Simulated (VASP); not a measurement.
# SiGe2 (Fm-3m) in VASP: relaxation of cell and atoms with r2SCAN

Aim: the relaxation of cell and atoms of SiGe2 with r2SCAN.

All numbers are computed with VASP 6.6.1; they aren't measurements. Logs are shortened: lines on timing, memory, paths and dates and some standing lists are left out, and cuts for length are marked.

## (1) The cell of the first run

It takes space group Fm-3m (No. 225, cubic). Conventional cell: a = 6.152 Å, b = 6.152 Å, c = 6.152 Å, α = 90.00°, β = 90.00°, γ = 90.00°. Si (site symmetry m-3m) has 8 Ge at 2.66 Å within 3.5 Å. Ge (site symmetry -43m) has 4 Si at 2.66 Å and 6 Ge at 3.08 Å within 3.5 Å.

## (2) Relaxation of cell and atoms, r2SCAN

Contents of POSCAR:

```
SiGe2
1.0
    0.0000000000      3.0760688191      3.0760688191
    3.0760688191      0.0000000000      3.0760688191
    3.0760688191      3.0760688191      0.0000000000
Si Ge
1 2
Direct
    0.0000000000      0.0000000000      0.0000000000
    0.2500000000      0.2500000000      0.2500000000
    0.7500000000      0.7500000000      0.7500000000
```

Contents of INCAR.step1:

```
SYSTEM = SiGe2
  PREC = Accurate
  ENCUT = 600
  ISMEAR = 0
  SIGMA = 0.1
  LREAL = .FALSE.
  LASPH = .TRUE.
  NELM = 60
  GGA = PE
  ALGO = Normal
  EDIFF = 1E-4
  LWAVE = .TRUE.
  LCHARG = .FALSE.
```

Contents of INCAR.step2:

```
SYSTEM = SiGe2
  PREC = Accurate
  ENCUT = 600
  EDIFF = 1E-6
  ISMEAR = 0
  SIGMA = 0.1
  LREAL = .FALSE.
  LASPH = .TRUE.
  NELM = 60
  ALGO = Normal
  ISIF = 3
  LWAVE = .FALSE.
  LCHARG = .FALSE.
  METAGGA = R2SCAN
  LMIXTAU = .TRUE.
  IBRION = 2
  NSW = 100
  EDIFFG = -0.01
  ISTART = 1
```

Contents of KPOINTS:

```
regular mesh
0
G
  14 14 14
  0 0 0
```

Potentials or basis: VASP PAW PBE potentials, release 64 (Si, Ge_d).

On the command line:

```bash
cat potpaw_PBE.64/Si/POTCAR potpaw_PBE.64/Ge_d/POTCAR > POTCAR
cp INCAR.step1 INCAR
mpirun -np 1 vasp_std > vasp.out
cp INCAR.step2 INCAR
mpirun -np 1 vasp_std > vasp.out
```

OUTCAR:

```text
SYSTEM = SiGe2
   PREC = Accurate
   ENCUT = 600
   EDIFF = 1E-6
   ISMEAR = 0
   LREAL = .FALSE.
   LASPH = .TRUE.
   NELM = 60
   ISIF = 3
   METAGGA = R2SCAN
   IBRION = 2
   NSW = 100
   EDIFFG = -0.01
   ISTART = 1

 ion  position               nearest neighbor table
   1  0.000  0.000  0.000-   3 2.66   3 2.66   3 2.66   2 2.66   3 2.66   2 2.66   2 2.66   2 2.66

   2  0.250  0.250  0.250-   1 2.66   1 2.66   1 2.66   1 2.66
   3  0.750  0.750  0.750-   1 2.66   1 2.66   1 2.66   1 2.66

  LATTYP: Found a face centered cubic cell.
 ALAT       =     6.1521376382

  Lattice vectors:

 A1 = (   0.0000000000,   3.0760688191,   3.0760688191)
 A2 = (   3.0760688191,   0.0000000000,   3.0760688191)
 A3 = (   3.0760688191,   3.0760688191,   0.0000000000)

Analysis of symmetry for initial positions (statically):
=====================================================================
 Subroutine PRICEL returns:
 Original cell was already a primitive cell.

 Routine SETGRP: Setting up the symmetry group for a
 face centered cubic supercell.

 Subroutine GETGRP returns: Found 48 space group operations
 (whereof 48 operations were pure point group operations)
 out of a pool of 48 trial point group operations.

The static configuration has the point symmetry O_h .

Analysis of symmetry for dynamics (positions and initial velocities):
=====================================================================
 Subroutine PRICEL returns:
 Original cell was already a primitive cell.

 Routine SETGRP: Setting up the symmetry group for a
 face centered cubic supercell.

 Subroutine GETGRP returns: Found 48 space group operations
 (whereof 48 operations were pure point group operations)
 out of a pool of 48 trial point group operations.

The dynamic configuration has the point symmetry O_h .

 Subroutine INISYM returns: Found 48 space group operations
 (whereof 48 operations are pure point group operations),
 and found     1 'primitive' translations

----------------------------------------------------------------------------------------

                                     Primitive cell

  volume of cell :      58.2128

  direct lattice vectors                    reciprocal lattice vectors
     0.000000000  3.076068819  3.076068819    -0.162545128  0.162545128  0.162545128
     3.076068819  0.000000000  3.076068819     0.162545128 -0.162545128  0.162545128
     3.076068819  3.076068819  0.000000000     0.162545128  0.162545128 -0.162545128

  length of vectors
     4.350218243  4.350218243  4.350218243     0.281536420  0.281536420  0.281536420

  position of ions in fractional coordinates (direct lattice)
     0.000000000  0.000000000  0.000000000
     0.250000000  0.250000000  0.250000000
     0.750000000  0.750000000  0.750000000

  ion indices of the primitive-cell ions
   primitive index   ion index
                 1           1
                 2           2
                 3           3

----------------------------------------------------------------------------------------

 KPOINTS: regular mesh

Automatic generation of k-mesh.
 Grid dimensions read from file:
 generate k-points for:   14   14   14

 Generating k-lattice:

  Cartesian coordinates                     Fractional coordinates (reciprocal lattice)
    -0.011610366  0.011610366  0.011610366     0.071428571  0.000000000  0.000000000
[... 51 lines left out ...]
   ISTART =      1    job   : 0-new  1-cont  2-samecut
   ICHARG =      0    charge: 1-file 2-atom 10-const
   ISPIN  =      1    spin polarized calculation?
   LNONCOLLINEAR =      F non collinear calculations
   LSORBIT =      F    spin-orbit coupling
   LASPH  =      T    aspherical Exc in radial PAW
   ENCUT  =  600.0 eV  44.10 Ry    6.64 a.u.   8.69  8.69  8.69*2*pi/ulx,y,z
   NELM   =     60;   NELMIN=  2; NELMDL=  0     # of ELM steps
   EDIFF  = 0.1E-05   stopping-criterion for ELM
   LREAL  =      F    real-space projection
   EDIFFG = -.1E-01   stopping-criterion for IOM
   NSW    =    100    number of steps for IOM
   IBRION =      2    ionic relax: 0-MD 1-quasi-New 2-CG
   NFREE  =      1    steps in history (QN), initial steepest desc. (CG)
   ISIF   =      3    stress and relaxation
   ISYM   =      2    0-nonsym 1-usesym 2-fastsym
   POTIM  = 0.5000    time-step for ionic-motion
   TEBEG  =    0.0;   TEEND  =   0.0 temperature during run
   PSTRESS=    0.0 pullay stress
   NELECT =      32.0000    total number of electrons
   NUPDOWN=      -1.0000    fix difference up-down
   EMIN   =  10.00;   EMAX   =-10.00  energy-range for DOS
   EFERMI =   0.00;   METHOD = LEGACY
   ISMEAR =     0;   SIGMA  =   0.10  broadening in eV -4-tet -1-fermi 0-gaus
   EFERMI_NEDOS =   21; number of points for ismear=-14 and -15
   IALGO  =     38    algorithm
   IMIX   =      4    mixing-type and parameters
     AMIX     =   0.40;   BMIX     =  1.00
     AMIX_MAG =   1.60;   BMIX_MAG =  1.00
  volume/ion in A,a.u.               =      19.40       130.95
  Fermi-wavevector in a.u.,A,eV,Ry     =   1.341072  2.534259 24.469728  1.798474
  Thomas-Fermi vector in A             =   2.469335
   LORBIT       =      0    0 simple, 1 ext, 2 COOP (PROOUT), +10 PAW based schemes
   METAGGA = R2SCAN    functional components
   LHFCALC =     F    Hartree Fock is set to
   AEXX    =    0.0000 exact exchange contribution
   IVDW    =     0    specifies the selected vdW correction
   LEPSILON=     F    determine dielectric tensor
   LRPA    =     F    only Hartree local field effects (RPA)
 conjugate gradient relaxation of ions
 non-spin polarized calculation
 Gauss-broadening in eV      SIGMA  =   0.10
  energy-cutoff  :      600.00
  volume of cell :       58.21
 maximum number of plane-waves:      1964
   NGX = 17   NGY = 17   NGZ = 17

--------------------------------------- Ionic step        1  -------------------------------------------

 number of electron      32.0000014 magnetization

 Free energy of the ion-electron system (eV)
  ---------------------------------------------------
  ext. energy  EPLUGINS =         0.00000000
  ---------------------------------------------------
  free energy    TOTEN  =       -34.85635190 eV

  energy without entropy =      -34.84690390  energy(sigma->0) =      -34.85162790

------------------------ aborting loop because EDIFF is reached ----------------------------------------

  FORCE on cell =-STRESS in cart. coord.  units (eV):
  Direction    XX          YY          ZZ          XY          YZ          ZX
  --------------------------------------------------------------------------------------
  -------------------------------------------------------------------------------------
  Total       -0.1517749     -0.1517749     -0.1517749      0.0000000      0.0000000     -0.0000000
  in kB       -4.1772690     -4.1772690     -4.1772690      0.0000000      0.0000000     -0.0000000
  external PRESSURE =      -4.1772690 kB  Pullay stress =       0.0000000 kB

 VOLUME and BASIS-vectors are now :
 -----------------------------------------------------------------------------
  energy-cutoff  :      600.00
  volume of cell :       58.21
      direct lattice vectors                 reciprocal lattice vectors
     0.000000000  3.076068819  3.076068819    -0.162545128  0.162545128  0.162545128
     3.076068819  0.000000000  3.076068819     0.162545128 -0.162545128  0.162545128
     3.076068819  3.076068819  0.000000000     0.162545128  0.162545128 -0.162545128

 POSITION                                       TOTAL-FORCE (eV/Angst)
 -----------------------------------------------------------------------------------
      0.00000      0.00000      0.00000         0.000000      0.000000      0.000000
      1.53803      1.53803      1.53803         0.000000      0.000000      0.000000
      4.61410      4.61410      4.61410        -0.000000     -0.000000     -0.000000
 -----------------------------------------------------------------------------------
    total drift:                                0.000000      0.000000      0.000000

  FREE ENERGIE OF THE ION-ELECTRON SYSTEM (eV)
  ---------------------------------------------------
  free  energy   TOTEN  =       -34.8563519045 eV

  energy  without entropy=      -34.8469039033  energy(sigma->0) =      -34.85162790

--------------------------------------- Ionic step        2  -------------------------------------------

 number of electron      32.0000017 magnetization

 Free energy of the ion-electron system (eV)
  ---------------------------------------------------
  ext. energy  EPLUGINS =         0.00000000
  ---------------------------------------------------
  free energy    TOTEN  =       -34.85698668 eV

  energy without entropy =      -34.84740784  energy(sigma->0) =      -34.85219726

 E-fermi :   6.6079     XC(G=0): -11.4809

 val. band max:        6.6024176170   @ k =   0.3571   0.1429   0.0714
 cond. band min:       6.6106373795   @ k =  -0.3571   0.5000   0.1429
 fundamental gap:      0.0082197625
 Fermi energy:         6.6078587361

 k-point     1 :       0.0000    0.0000    0.0000
  band No.  band energies     occupation
      1     -18.9279      2.00000
      2     -18.9279      2.00000
      3     -18.9033      2.00000
      4     -18.9033      2.00000
      5     -18.9033      2.00000
      6     -18.8468      2.00000
[... 541 lines left out ...]
     19       8.3062      0.00000
     20      10.6194      0.00000

 [... further k-points ...]
[... 5 lines left out ...]
  --------------------------------------------------------------------------------------
  -------------------------------------------------------------------------------------
  Total       -0.0081307     -0.0081307     -0.0081307     -0.0000000      0.0000000      0.0000000
  in kB       -0.2254251     -0.2254251     -0.2254251     -0.0000000      0.0000000      0.0000000
  external PRESSURE =      -0.2254251 kB  Pullay stress =       0.0000000 kB

 VOLUME and BASIS-vectors are now :
 -----------------------------------------------------------------------------
  energy-cutoff  :      600.00
  volume of cell :       57.79
      direct lattice vectors                 reciprocal lattice vectors
     0.000000000  3.068561135  3.068561135    -0.162942818  0.162942818  0.162942818
     3.068561135  0.000000000  3.068561135     0.162942818 -0.162942818  0.162942818
     3.068561135  3.068561135 -0.000000000     0.162942818  0.162942818 -0.162942818

 POSITION                                       TOTAL-FORCE (eV/Angst)
 -----------------------------------------------------------------------------------
      3.06856      3.06856     -0.00000         0.000000     -0.000000      0.000000
      1.53428      1.53428      1.53428         0.000000      0.000000      0.000000
      4.60284      4.60284      4.60284        -0.000000     -0.000000     -0.000000
 -----------------------------------------------------------------------------------
    total drift:                                0.000000      0.000000      0.000000

  FREE ENERGIE OF THE ION-ELECTRON SYSTEM (eV)
  ---------------------------------------------------
  free  energy   TOTEN  =       -34.8569866813 eV

  energy  without entropy=      -34.8474078420  energy(sigma->0) =      -34.85219726

 reached required accuracy - stopping structural energy minimisation
```

Wall time 9.5 min (1 thread of Intel Xeon Platinum 8488C (Sapphire Rapids), shared host); peak memory 0.32 GiB.

What came out:

```yaml
Free_energy: -34.8570 eV
Relaxed_volume: 19.26 Å³/atom
Relaxed_cell: a = 4.340 Å, b = 4.340 Å, c = 4.340 Å, α = 60.00°, β = 60.00°, γ = 60.00°
Space_group_after_relaxing_to_0.1_Å: Fm-3m (No. 225)
Energy_gained_by_relaxing: 0.2 meV/atom
Ionic_steps: 2
Pressure_after_relaxing: 0.0 GPa
Band_gap_on_the_k_mesh: zero (bands 16 and 17 overlap by 2.82 eV)
```

The path:
```
step  energy change (eV)  largest force (eV/Å)  pressure (GPa)  volume (Å³)
   1              0.0000                0.0000           -0.42        58.21
   2             -0.0006                0.0000           -0.02        57.79
```

Final structure:
```xyz
3
Lattice="0.0000 3.0686 3.0686 3.0686 0.0000 3.0686 3.0686 3.0686 0.0000" Properties=species:S:1:pos:R:3 pbc="T T T"
Si    3.0686    3.0686    0.0000
Ge    1.5343    1.5343    1.5343
Ge    4.6028    4.6028    4.6028
```

Caveat: the PAW data sets were made with another functional, which shifts forces and pressure a little.
